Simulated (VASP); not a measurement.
# HfMoC2: single point with PBE

Crystal: HfMoC2.

```
Hf Mo C
1.0
     3.04632    0.00000    0.00000
     0.60553    4.31593    0.00000
     0.86961    1.91118    4.86293
Hf Mo C
1 1 2
Direct
  0.00000 0.00000 0.00000
  0.50000 0.00000 0.50000
  0.28017 0.60606 0.69653
  0.71983 0.39394 0.30347
```

```
Program             : VASP 6.6.1
Task                : single point
Functional          : PBE
Potentials or basis : VASP PAW PBE potentials, release 64 (Hf_pv, Mo_sv, C)
Cutoff              : 520 eV
k mesh              : 6 × 4 × 4
Occupations         : gaussian, width 0.1 eV
Spin                : no spin polarisation
```

```
Pressure               : -0.2 GPa
Largest force          : 6.452 eV/Å
Band gap on the k mesh : zero (band 16 reaches 5.93 eV, above the bottom of band 17 at 5.14 eV)
```

Forces in eV/Å, atoms in the order of the input:
```
Hf   0.000  0.000  0.000
Mo   0.000  0.000  0.000
C   -3.421 -3.940  3.794
C    3.421  3.940 -3.794
```

Stress tensor (GPa, compression positive):
```
 -1.47  18.73 -15.38
 18.73  -1.85 -12.06
-15.38 -12.06   2.83
```

Levels at points of the mesh, in eV from the Fermi level:
```csv
k point,band 14,band 15,band 16,band 17,band 18,band 19
"(0.00, 0.00, 0.00)",-1.02,-0.55,0.54,0.74,1.54,1.84
"(0.50, 0.00, 0.00)",-1.56,-1.29,-0.75,-0.09,0.46,1.04
"(0.00, 0.50, 0.00)",-1.85,-0.81,0.04,0.27,1.41,1.59
"(0.50, 0.50, 0.00)",-2.31,-1.23,-0.66,0.17,0.19,1.58
"(0.00, 0.00, 0.50)",-1.35,-0.66,-0.13,0.41,0.70,1.32
"(0.50, 0.00, 0.50)",-2.37,-1.72,0.12,0.74,1.43,2.58
"(0.00, 0.50, 0.50)",-1.58,-0.47,0.21,0.51,0.90,1.19
"(0.50, 0.50, 0.50)",-2.54,-0.45,-0.38,0.10,1.27,2.74
```

Run time: 75 s on 1 thread of AMD EPYC 7R43 64-Core Processor (Zen 3), with other jobs on the host, peak memory 0.2 GiB.

Caveat: the k points lie up to 0.39 Å⁻¹ apart; spin-orbit coupling is left out, which moves the levels of the heavy elements; forces of over 1 eV/Å act on the atoms, so gaps and moduli don't describe the material at rest.
